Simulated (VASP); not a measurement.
# B (Im-3m) in VASP: notebook

The runs below take B through single point, with LDA.

Program: VASP 6.6.1. These are calculated values, not measurements. Logs are shortened: lines on timing, memory, paths and dates and some standing lists are left out, and cuts for length are marked.

**1. The cell of the first run**

The structure is cubic, space group Im-3m (No. 229). Conventional cell: a = 1.921 Å, b = 1.921 Å, c = 1.921 Å, α = 90.00°, β = 90.00°, γ = 90.00°. B (site symmetry m-3m) has 14 B at 1.66 to 1.92 Å within 2.2 Å.

This isn't the form of B at room conditions, which is rhombohedral.

**2. Single point, LDA**

File INCAR:

```
PREC     = Accurate       # precision mode
ENCUT    = 500            # plane-wave cutoff, eV
EDIFF    = 1E-6           # SCF threshold, eV
ISMEAR   = -1             # smearing method
SIGMA    = 0.08           # smearing width, eV
LREAL    = F              # projectors in reciprocal space
LASPH    = T              # aspherical terms in the spheres
NELM     = 120            # most SCF steps
ALGO     = Normal         # electronic algorithm
ISIF     = 2              # what is computed and relaxed
LWAVE    = F              # write WAVECAR
LCHARG   = F              # write CHGCAR
GGA      = CA             # functional
NBANDS   = 8              # bands
GGA_COMPAT= F
```

File KPOINTS:

```
Automatic mesh
0
Gamma
  27 27 27
```

File POSCAR:

```
B
1.0
   -0.9605314217      0.9605314217      0.9605314217
    0.9605314217     -0.9605314217      0.9605314217
    0.9605314217      0.9605314217     -0.9605314217
B
1
Direct
    0.0000000000      0.0000000000      0.0000000000
```

Potentials or basis: VASP PAW LDA potentials, release 64 (B).

Launch:

```sh
> cat potpaw_LDA.64/B/POTCAR > POTCAR
> mpirun -np 1 vasp_std > vasp.out
```

OUTCAR:

```text
PREC = Accurate
   ENCUT = 500
   EDIFF = 1E-6
   ISMEAR = -1
   LREAL = F
   LASPH = T
   NELM = 120
   ISIF = 2
   GGA = CA

 ion  position               nearest neighbor table
   1  0.000  0.000  0.000-

  LATTYP: Found a body centered cubic cell.
 ALAT       =     1.9210628434

  Lattice vectors:

 A1 = (  -0.9605314217,   0.9605314217,   0.9605314217)
 A2 = (   0.9605314217,  -0.9605314217,   0.9605314217)
 A3 = (   0.9605314217,   0.9605314217,  -0.9605314217)

Analysis of symmetry for initial positions (statically):
=====================================================================
 Subroutine PRICEL returns:
 Original cell was already a primitive cell.

 Routine SETGRP: Setting up the symmetry group for a
 body centered cubic supercell.

 Subroutine GETGRP returns: Found 48 space group operations
 (whereof 48 operations were pure point group operations)
 out of a pool of 48 trial point group operations.

The static configuration has the point symmetry O_h .

Analysis of symmetry for dynamics (positions and initial velocities):
=====================================================================
 Subroutine PRICEL returns:
 Original cell was already a primitive cell.

 Routine SETGRP: Setting up the symmetry group for a
 body centered cubic supercell.

 Subroutine GETGRP returns: Found 48 space group operations
 (whereof 48 operations were pure point group operations)
 out of a pool of 48 trial point group operations.

The dynamic configuration has the point symmetry O_h .

 Subroutine INISYM returns: Found 48 space group operations
 (whereof 48 operations are pure point group operations),
 and found     1 'primitive' translations

----------------------------------------------------------------------------------------

                                     Primitive cell

  volume of cell :       3.5448

  direct lattice vectors                    reciprocal lattice vectors
    -0.960531422  0.960531422  0.960531422     0.000000000  0.520545178  0.520545178
     0.960531422 -0.960531422  0.960531422     0.520545178  0.000000000  0.520545178
     0.960531422  0.960531422 -0.960531422     0.520545178  0.520545178  0.000000000

  length of vectors
     1.663689225  1.663689225  1.663689225     0.736162051  0.736162051  0.736162051

  position of ions in fractional coordinates (direct lattice)
     0.000000000  0.000000000  0.000000000

  ion indices of the primitive-cell ions
   primitive index   ion index
                 1           1

----------------------------------------------------------------------------------------

 KPOINTS: Automatic mesh

Automatic generation of k-mesh.
 Grid dimensions read from file:
 generate k-points for:   27   27   27

 Generating k-lattice:

  Cartesian coordinates                     Fractional coordinates (reciprocal lattice)
     0.000000000  0.019279451  0.019279451     0.037037037  0.000000000  0.000000000
     0.019279451  0.000000000  0.019279451     0.000000000  0.037037037  0.000000000
     0.019279451  0.019279451  0.000000000     0.000000000  0.000000000  0.037037037

  Length of vectors
     0.027265261  0.027265261  0.027265261

  Shift w.r.t. Gamma in fractional coordinates (k-lattice)
     0.000000000  0.000000000  0.000000000

 Subroutine IBZKPT returns following result:
 ===========================================

 Found    560 irreducible k-points:

 Following reciprocal coordinates:
            Coordinates               Weight
  0.000000  0.000000  0.000000      1.000000
  0.037037  0.000000  0.000000     12.000000
  0.074074  0.000000  0.000000     12.000000
  0.111111  0.000000  0.000000     12.000000
  0.148148  0.000000  0.000000     12.000000
  0.185185  0.000000  0.000000     12.000000
[... 16 lines left out ...]
  0.333333  0.037037  0.000000     48.000000
  0.370370  0.037037  0.000000     48.000000
 [... further k-points ...]
   k-points           NKPTS =    560   k-points in BZ     NKDIM =    560   number of bands    NBANDS=      8
   number of dos      NEDOS =    301   number of ions     NIONS =      1
   total plane-waves  NPLWV =   1728
   dimension x,y,z NGX =    12 NGY =   12 NGZ =   12
   dimension x,y,z NGXF=    24 NGYF=   24 NGZF=   24
   ions per type =               1
   NGX,Y,Z   is equivalent  to a cutoff of  11.99, 11.99, 11.99 a.u.
   NGXF,Y,Z  is equivalent  to a cutoff of  23.98, 23.98, 23.98 a.u.
 SYSTEM =  unknown system
   PREC   = accura    normal or accurate (medium, high low for compatibility)
   ISTART =      0    job   : 0-new  1-cont  2-samecut
   ICHARG =      2    charge: 1-file 2-atom 10-const
   ISPIN  =      1    spin polarized calculation?
   LNONCOLLINEAR =      F non collinear calculations
   LSORBIT =      F    spin-orbit coupling
   LASPH  =      T    aspherical Exc in radial PAW
   ENCUT  =  500.0 eV  36.75 Ry    6.06 a.u.   3.03  3.03  3.03*2*pi/ulx,y,z
   NELM   =    120;   NELMIN=  2; NELMDL= -5     # of ELM steps
   EDIFF  = 0.1E-05   stopping-criterion for ELM
   LREAL  =      F    real-space projection
   EDIFFG = 0.1E-04   stopping-criterion for IOM
   NSW    =      0    number of steps for IOM
   IBRION =     -1    ionic relax: 0-MD 1-quasi-New 2-CG
   NFREE  =      0    steps in history (QN), initial steepest desc. (CG)
   ISIF   =      2    stress and relaxation
   ISYM   =      2    0-nonsym 1-usesym 2-fastsym
   POTIM  = 0.5000    time-step for ionic-motion
   TEBEG  =    0.0;   TEEND  =   0.0 temperature during run
   PSTRESS=    0.0 pullay stress
   NELECT =       3.0000    total number of electrons
   NUPDOWN=      -1.0000    fix difference up-down
   EMIN   =  10.00;   EMAX   =-10.00  energy-range for DOS
   EFERMI =   0.00;   METHOD = LEGACY
   ISMEAR =    -1;   SIGMA  =   0.08  broadening in eV -4-tet -1-fermi 0-gaus
   EFERMI_NEDOS =   21; number of points for ismear=-14 and -15
   IALGO  =     38    algorithm
   IMIX   =      4    mixing-type and parameters
     AMIX     =   0.40;   BMIX     =  1.00
     AMIX_MAG =   1.60;   BMIX_MAG =  1.00
  volume/ion in A,a.u.               =       3.54        23.92
  Fermi-wavevector in a.u.,A,eV,Ry     =   1.548521  2.926280 32.625632  2.397916
  Thomas-Fermi vector in A             =   2.653459
   LORBIT       =      0    0 simple, 1 ext, 2 COOP (PROOUT), +10 PAW based schemes
   GGA     = CA    functional components
   LHFCALC =     F    Hartree Fock is set to
   AEXX    =    0.0000 exact exchange contribution
   IVDW    =     0    specifies the selected vdW correction
   LEPSILON=     F    determine dielectric tensor
   LRPA    =     F    only Hartree local field effects (RPA)
 non-spin polarized calculation
  energy-cutoff  :      500.00
  volume of cell :        3.54
 maximum number of plane-waves:        98
   NGX =  7   NGY =  7   NGZ =  7

 number of electron       3.0000000 magnetization

 Free energy of the ion-electron system (eV)
  ---------------------------------------------------
  ext. energy  EPLUGINS =         0.00000000
  ---------------------------------------------------
  free energy    TOTEN  =        -4.07317987 eV

  energy without entropy =       -4.06953981  energy(sigma->0) =       -4.07135984

 E-fermi :  18.3133     XC(G=0): -15.3186

 val. band max:       18.3111866277   @ k =  -0.4074   0.4074   0.2222
 cond. band min:      18.3313200592   @ k =   0.3704   0.0370   0.0000
 fundamental gap:      0.0201334315
 Fermi energy:        18.3133447877

 k-point     1 :       0.0000    0.0000    0.0000
  band No.  band energies     occupation
      1      -7.4878      2.00000
      2      43.0931      0.00000
      3      43.0931      0.00000
      4      43.0931      0.00000
      5      65.2241      0.00000
      6      65.2241      0.00000
      7      65.2241      0.00000
      8      70.0211      0.00000

 k-point     2 :       0.0370    0.0000    0.0000
  band No.  band energies     occupation
      1      -7.4105      2.00000
      2      42.7684      0.00000
      3      42.8010      0.00000
      4      43.0155      0.00000
      5      64.1210      0.00000
      6      64.1447      0.00000
      7      65.7355      0.00000
      8      68.1304      0.00000

 k-point     3 :       0.0741    0.0000    0.0000
  band No.  band energies     occupation
      1      -7.1785      2.00000
      2      41.7684      0.00000
      3      42.0009      0.00000
      4      42.7853      0.00000
      5      61.4581      0.00000
      6      62.0069      0.00000
      7      67.1879      0.00000
      8      67.3446      0.00000

 k-point     4 :       0.1111    0.0000    0.0000
  band No.  band energies     occupation
      1      -6.7914      2.00000
      2      40.0602      0.00000
      3      40.8638      0.00000
      4      42.4117      0.00000
      5      58.9981      0.00000
      6      59.7848      0.00000
      7      66.3434      0.00000
      8      68.9891      0.00000

 k-point     5 :       0.1481    0.0000    0.0000
  band No.  band energies     occupation
      1      -6.2493      2.00000
      2      37.6989      0.00000
      3      39.5599      0.00000
      4      41.9136      0.00000
      5      57.2683      0.00000
      6      57.6741      0.00000
      7      65.7762      0.00000
      8      70.3662      0.00000
[... 177 lines left out ...]
 k-point    22 :       0.2963    0.0370    0.0000
  band No.  band energies     occupation
      1      -1.8805      2.00000
      2      23.9012      0.00000
      3      33.9544      0.00000
      4      38.5726      0.00000
      5      51.2403      0.00000
      6      55.9411      0.00000
      7      68.0826      0.00000
      8      80.2108      0.00000

 k-point    23 :       0.3333    0.0370    0.0000
  band No.  band energies     occupation
      1      -0.5595      2.00000
      2      20.9859      0.00000
      3      33.1338      0.00000
      4      37.9956      0.00000
      5      50.3140      0.00000
      6      56.3557      0.00000
      7      69.3644      0.00000
      8      81.8783      0.00000

 k-point    24 :       0.3704    0.0370    0.0000
  band No.  band energies     occupation
      1       0.8261      2.00000
      2      18.3313      0.88812
      3      32.4857      0.00000
      4      37.5238      0.00000
      5      49.5900      0.00000
      6      56.8221      0.00000
      7      70.7784      0.00000
      8      81.3849      0.00000

 [... further k-points ...]

------------------------ aborting loop because EDIFF is reached ----------------------------------------

  FORCE on cell =-STRESS in cart. coord.  units (eV):
  Direction    XX          YY          ZZ          XY          YZ          ZX
  --------------------------------------------------------------------------------------
  -------------------------------------------------------------------------------------
  Total        7.3267399      7.3267399      7.3267399      0.0000000     -0.0000000      0.0000000
  in kB     3311.5143067   3311.5143067   3311.5143067      0.0000000     -0.0000000      0.0000000
  external PRESSURE =    3311.5143067 kB  Pullay stress =       0.0000000 kB

 VOLUME and BASIS-vectors are now :
 -----------------------------------------------------------------------------
  energy-cutoff  :      500.00
  volume of cell :        3.54
      direct lattice vectors                 reciprocal lattice vectors
    -0.960531422  0.960531422  0.960531422     0.000000000  0.520545178  0.520545178
     0.960531422 -0.960531422  0.960531422     0.520545178  0.000000000  0.520545178
     0.960531422  0.960531422 -0.960531422     0.520545178  0.520545178  0.000000000

 POSITION                                       TOTAL-FORCE (eV/Angst)
 -----------------------------------------------------------------------------------
      0.00000      0.00000      0.00000         0.000000      0.000000      0.000000
 -----------------------------------------------------------------------------------
    total drift:                               -0.000000      0.000000      0.000000

  FREE ENERGIE OF THE ION-ELECTRON SYSTEM (eV)
  ---------------------------------------------------
  free  energy   TOTEN  =        -4.0731798714 eV

  energy  without entropy=       -4.0695398117  energy(sigma->0) =       -4.07135984
```

It took 4.8 s on 1 thread of Intel Xeon 8481C, shared host; peak memory 0.11 GiB.

Results:

* Free energy: -4.0732 eV
* Pressure: 331.2 GPa
* Band gap on the k mesh: zero (an odd number of electrons rules out a gap without spin polarisation)

Levels at points of the mesh, in eV from the Fermi level:
```tsv
k point	band 1	band 2	band 3	band 4	band 5
(0.00, 0.00, 0.00)	-25.80	24.78	24.78	24.78	46.91
```

Caveat: the cell stands under pressure; an odd number of electrons without spin polarisation forces a metal; a magnetic or distorted state may lie lower.

**3. Single point, LDA**

File INCAR:

```
ALGO = Normal
EDIFF = 1E-6
ENCUT = 500
GGA = CA
GGA_COMPAT = False
ISIF = 2
ISMEAR = -1
LASPH = True
LCHARG = False
LREAL = False
LWAVE = False
NBANDS = 8
NELM = 120
PREC = Accurate
SIGMA = 0.08
```

File KPOINTS:

```
k-points
0
Gamma
  27 27 27
```

File POSCAR:

```
B
1.0
   -0.9606338915      0.9606338915      0.9606338915
    0.9606338915     -0.9606338915      0.9606338915
    0.9606338915      0.9606338915     -0.9606338915
B
1
Direct
    0.0000000000      0.0000000000      0.0000000000
```

Potentials or basis: VASP PAW LDA potentials, release 64 (B).

Launch:

```sh
> cat potpaw_LDA.64/B/POTCAR > POTCAR
> mpirun -np 1 vasp_std > vasp.out
```

It took 4.8 s on 1 thread of Intel Xeon 8481C, shared host; peak memory 0.11 GiB.

Results (log left out):

- Free energy: -4.0755 eV
- Pressure: 330.8 GPa
- Band gap on the k mesh: zero (an odd number of electrons rules out a gap without spin polarisation)

Levels at points of the mesh, in eV from the Fermi level:
| k point | band 1 | band 2 | band 3 | band 4 | band 5 | band 6 |
| --- | --- | --- | --- | --- | --- | --- |
| (0.00, 0.00, 0.00) | -25.80 | 24.77 | 24.77 | 24.77 | 46.90 | 46.90 |

Caveat: the cell stands under pressure; an odd number of electrons without spin polarisation forces a metal; a magnetic or distorted state may lie lower.

The gap in the log of VASP goes by the Fermi energy; the results here count the filled bands.